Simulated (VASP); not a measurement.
Input of a VASP 6.6.1 run:

The input INCAR:

```
PREC     = Accurate       # precision mode
ENCUT    = 520            # plane-wave cutoff, eV
EDIFF    = 1E-8           # SCF threshold, eV
ISMEAR   = -1             # smearing method
SIGMA    = 0.03           # smearing width, eV
LREAL    = F              # projectors in reciprocal space
LASPH    = T              # aspherical terms in the spheres
NELM     = 80             # most SCF steps
ALGO     = Normal         # electronic algorithm
ISIF     = 2              # what is computed and relaxed
LWAVE    = F              # write WAVECAR
LCHARG   = F              # write CHGCAR
GGA      = PS             # functional
LEFG     = T            
ISYM     = 0            
NBANDS   = 8              # bands
```

KPOINTS

```
Automatic mesh
0
Gamma
  13 13 15
```

POSCAR

```
Sb
1.0
   -1.4846596688      1.4846596688      2.4464823777
    1.4846596688     -1.4846596688      2.4464823777
    1.4846596688      1.4846596688     -2.4464823777
Sb
1
Direct
    0.0000000000      0.0000000000      0.0000000000
```

Potentials or basis: VASP PAW PBE potentials, release 64 (Sb).

Command:

```console
$ cat potpaw_PBE.64/Sb/POTCAR > POTCAR
$ mpirun -np 1 vasp_std > vasp.out
```

(1) What does it give for the band gap on the k mesh?

(2) What does it give for the pressure?

## Answers

(1) zero (an odd number of electrons rules out a gap without spin polarisation).

(2) 21.3 GPa.

Caveat: the cell stands under pressure; without QUAD_EFG the Cq values of the log hold for a quadrupole moment of 1 mb, not for the nuclei; the PAW data sets were made with another functional, which shifts forces and pressure a little; spin-orbit coupling is left out, which moves the levels of the heavy elements; an odd number of electrons without spin polarisation forces a metal; a magnetic or distorted state may lie lower.

Cost: the VASP run behind this took 54 s of wall time on one MPI rank of Intel Xeon 6975P-C (Granite Rapids). The host was shared with other jobs.
